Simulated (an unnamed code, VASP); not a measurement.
One calculation of TaN, two programs

```
Ta N
1.0
     5.20850    0.00000    0.00000
    -2.60425    4.51069    0.00000
     0.00000    0.00000    2.91475
Ta N
3 3
Direct
  0.00000 0.00000 0.00000
  0.33333 0.66667 0.50000
  0.66667 0.33333 0.50000
  0.39239 0.00000 0.00000
  0.60761 0.60761 0.00000
  0.00000 0.39239 0.00000
```

Alike in both runs: task single point; functional PBE; k mesh 6 × 6 × 6; occupations gaussian, width 0.1 eV; collinear spin.

|  | VASP | unnamed code |
| --- | --- | --- |
| version | VASP 6.6.1 | unnamed code |
| potentials or method | VASP PAW PBE potentials, release 64 (Ta_pv, N) | scalar-relativistic, plane waves, PAW |
| plane-wave cutoff (eV) | 600 | 420 |
| valence electrons in the cell | 48 | 54 |

|  | VASP | unnamed code | unnamed code less VASP |
| --- | --- | --- | --- |
| gap on the k mesh at the Fermi level (eV) | none | none | - |
| pressure (GPa) | 3.6 | 3.0 | -0.65 |
| traceless stress, the component that is largest in VASP (GPa) | -0.98 | -0.90 | +0.084 |
| rms of the force components (eV/Å) | 0.028 | 0.025 | -0.0024 |
| net moment per atom (μB) | 0.00 | 0.00 | 0.000 |

Atom by atom the forces differ by 0.002 eV/Å (rms over components). A gap of «none» marks a metal or a gap that the smearing closes. VASP's potentials hold 48 valence electrons a cell and the unnamed code's 54, so a difference there can come from the potentials and not from the codes. The unnamed code's warnings: seeded moment not kept, structure snapped to symmetry.

Neither program's run includes spin-orbit coupling.

Run times:

|  | VASP | unnamed code |
| --- | --- | --- |
| wall time | not given | 22 s |
| run on | 1 core | 1 thread |
| processor | virtual AMD Turin | Arm Neoverse V1 |
| launch command | `mpirun -np 1 vasp_std > vasp.out` | `dft run input.yaml --threads 1 --pin off --max-ram 2560MiB --backend cpu --events-out ev --progress --plain --runs-dir out` |

Each time is that of a single run on a host shared with other jobs, which can slow it. A run may also have computed things that aren't shown. The unnamed code was a development build.
